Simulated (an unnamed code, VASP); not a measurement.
Two plane-wave programs on BaTiO3

POSCAR

```
BaTiO3
1.0
    2.8273666100      1.6323808700      2.3183934900
   -2.8273666100      1.6323808700      2.3183934900
    0.0000000000     -3.2647617400      2.3183934900
Ba Ti O
1 1 3
Direct
    0.0000000000      0.0000000000      0.0000000000
    0.4845000000      0.4845000000      0.4845000000
    0.5086000000      0.5086000000      0.0175000000
    0.0175000000      0.5086000000      0.5086000000
    0.5086000000      0.0175000000      0.5086000000
```

File INCAR.step1:

```
SYSTEM = BaTiO3
  PREC = Accurate
  ENCUT = 600
  ISMEAR = -1
  SIGMA = 0.02
  LREAL = .FALSE.
  LASPH = .TRUE.
  NELM = 60
  GGA = PE
  ALGO = Normal
  EDIFF = 1E-4
  LWAVE = .TRUE.
  LCHARG = .FALSE.
```

Contents of INCAR.step2:

```
SYSTEM = BaTiO3
  PREC = Accurate
  ENCUT = 600
  EDIFF = 1E-7
  ISMEAR = -1
  SIGMA = 0.02
  LREAL = .FALSE.
  LASPH = .TRUE.
  NELM = 60
  ALGO = Normal
  ISIF = 3
  LWAVE = .FALSE.
  LCHARG = .FALSE.
  METAGGA = R2SCAN
  LMIXTAU = .TRUE.
  IBRION = 2
  NSW = 80
  EDIFFG = -0.01
  ISTART = 1
```

File KPOINTS:

```
Automatic mesh
0
G
  6 6 6
  0 0 0
```

Input for the unnamed code:

```yaml
crystal:
  lattice:
    - [2.82736661, 1.63238087, 2.31839349]
    - [-2.82736661, 1.63238087, 2.31839349]
    - [0.0, -3.26476174, 2.31839349]
  atoms:
    - { symbol: Ba, position: [0.0, 0.0, 0.0] }
    - { symbol: Ti, position: [0.4845, 0.4845, 0.4845] }
    - { symbol: O, position: [0.5086, 0.5086, 0.0175] }
    - { symbol: O, position: [0.0175, 0.5086, 0.5086] }
    - { symbol: O, position: [0.5086, 0.0175, 0.5086] }
  symmetry: { tolerance: 0.0003 }
hamiltonian:
  xc: r2scan
  pseudopotentials: { kind: paw, paw: { folder: soft_1 } }
basis:
  ecutwfc: 500
magnetization:
  spin_polarized: false
scf:
  occupations: { method: fermi_dirac, width: 0.02 }
kpoints:
  mp_grid: { grid: [6, 6, 6], shift: [0, 0, 0] }
output:
  forces: true
  stress: true
  eigenvalues: true
relax:
  max_steps: 60
  cell: {}
```

Alike in both runs: task relaxation of cell and atoms; functional r2SCAN; k mesh 6 × 6 × 6; occupations fermi-dirac, width 0.02 eV; no spin polarisation.

|  | VASP | unnamed code |
| --- | --- | --- |
| version | VASP 6.6.1 | unnamed code |
| potentials or method | VASP PAW PBE potentials, release 64 (Ba_sv, Ti_sv, O) | PAW plane waves |
| plane-wave cutoff (eV) | 600 | 500 |
| valence electrons in the cell | 40 | 40 |

|  | VASP | unnamed code | unnamed code less VASP |
| --- | --- | --- | --- |
| gap on the k mesh at the Fermi level, each at its own relaxed structure (eV) | 2.77 | 2.87 | +0.103 |
| relaxed volume (Å³/atom) | 13.14 | 13.03 | -0.106 |
| relaxed length of the cell vector where the two differ most in proportion (Å) | 4.035 | 4.024 | -0.0108 |

VASP's potentials were made for PBE, not for r2SCAN.

Spin-orbit coupling is off throughout.

Cost of the runs:

|  | unnamed code | VASP |
| --- | --- | --- |
| wall time | 40 s | not given |
| run on | 2 threads | 1 core |
| processor | Intel Xeon Platinum 8488C (Sapphire Rapids) | AMD EPYC 9R45 (Zen 5) |
| launch command | `dft run input.yaml --threads 2 --pin off --max-ram 5632MiB --backend cpu --events-out ev --progress --plain --runs-dir out` | `mpirun -np 1 vasp_std > vasp.out` |

Each time is that of a single run on a host shared with other jobs, which can slow it. The unnamed code's time covers its whole relaxation, of 8 steps. The unnamed code was a development build. These times show the scale of the cost.
